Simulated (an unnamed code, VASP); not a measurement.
# One calculation of Si, two programs

```
CELL_PARAMETERS angstrom
0.00000 5.14084 5.50062
2.53190 0.00000 5.50062
2.53190 5.14084 0.00000
ATOMIC_POSITIONS crystal
Si 0.88679 0.11321 0.88679
Si 0.11321 0.88679 0.11321
Si 0.86179 0.86179 0.63821
Si 0.63821 0.63821 0.86179
Si 0.13821 0.13821 0.36179
Si 0.36179 0.36179 0.13821
```

Alike in both runs: functional PBE; k mesh 10 × 10 × 10; occupations gaussian, width 0.1 eV; no spin polarisation.

The unnamed code relaxed the structure, and its values are those at the end. VASP's run is a single point on that final structure, the one shown.

|  | VASP | unnamed code |
| --- | --- | --- |
| version | VASP 6.6.1 | unnamed code |
| potentials or method | VASP PAW PBE potentials, release 64 (Si) | scalar-relativistic, plane waves, PAW |
| plane-wave cutoff (eV) | 520 | 420 |
| valence electrons in the cell | 24 | 24 |

VASP gave:

```
gap on the k mesh at the Fermi level (eV) : none
pressure (GPa)                            : -0.1
```

Q: What did the unnamed code give for the same quantities?

A: gap on the k mesh at the Fermi level (eV): none; pressure (GPa): 0.0.

A gap of «none» marks a metal or a gap that the smearing closes.

Time and hardware:

|  | unnamed code | VASP |
| --- | --- | --- |
| wall time | 215 s | not given |
| run on | 1 thread | 1 core |
| processor | Arm Neoverse V1 | Intel Xeon Platinum 8259CL (Skylake/Cascade Lake) |
| launch command | `dft run input.yaml --threads 1 --pin off --max-ram 2560MiB --backend cpu --events-out ev --progress --plain --runs-dir out` | `mpirun -np 1 vasp_std > vasp.out` |

Each time is that of a single run on a shared host, so it is rough. The unnamed code's time covers its whole relaxation, of 6 steps. The unnamed code was a development build.
